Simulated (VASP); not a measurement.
Set up this calculation in VASP 6.6.1, as the native input.

* Task: single point
* Functional: PBE
* Potentials or basis: VASP PAW PBE potentials, release 64 (Pt, Br)
* Cutoff: 500 eV
* k mesh: 6 × 6 × 6
* Occupations: gaussian, width 0.1 eV
* Spin: no spin polarisation
* Dipole correction: no
* Further INCAR settings: ALGO = Normal; EDIFF = 1e-06; NBANDS = 16

The structure of PtBr lies in POSCAR:

```
PtBr
1.0
    0.0000000000      2.7347015872      2.7347015872
    2.7347015872      0.0000000000      2.7347015872
    2.7347015872      2.7347015872      0.0000000000
Pt Br
1 1
Direct
    0.0000000000      0.0000000000      0.0000000000
    0.5000000000      0.5000000000      0.5000000000
```

The cell was generated, and may not be a known phase.

The input as run:

INCAR

```
SYSTEM = PtBr
PREC     = Accurate       ! precision mode
ENCUT    = 500            ! plane-wave cutoff, eV
EDIFF    = 1E-6           ! SCF threshold, eV
ISMEAR   = 0              ! smearing method
SIGMA    = 0.1            ! smearing width, eV
LREAL    = .False.        ! projectors in reciprocal space
LASPH    = .True.         ! aspherical terms in the spheres
NELM     = 120            ! most SCF steps
ALGO     = Normal         ! electronic algorithm
ISIF     = 2              ! what is computed and relaxed
LWAVE    = .False.        ! write WAVECAR
LCHARG   = .False.        ! write CHGCAR
GGA      = PE             ! functional
NBANDS   = 16             ! bands
GGA_COMPAT= .False.
```

KPOINTS

```
regular mesh
0
Gamma
  6 6 6
  0 0 0
```

Potentials or basis: VASP PAW PBE potentials, release 64 (Pt, Br).

Command:

```console
$ cat potpaw_PBE.64/Pt/POTCAR potpaw_PBE.64/Br/POTCAR > POTCAR
$ mpirun -np 1 vasp_std > vasp.out
```

Results of the run:

The pressure is -0.1 GPa. The band gap on the k mesh is zero (an odd number of electrons rules out a gap without spin polarisation).

Caveat: spin-orbit coupling is left out, which moves the levels of the heavy elements; an odd number of electrons without spin polarisation forces a metal; a magnetic or distorted state may lie lower.

Wall time 10 s on 1 thread of Intel(R) Xeon(R) Processor (Emerald Rapids) (shared host), peak memory 0.16 GiB.
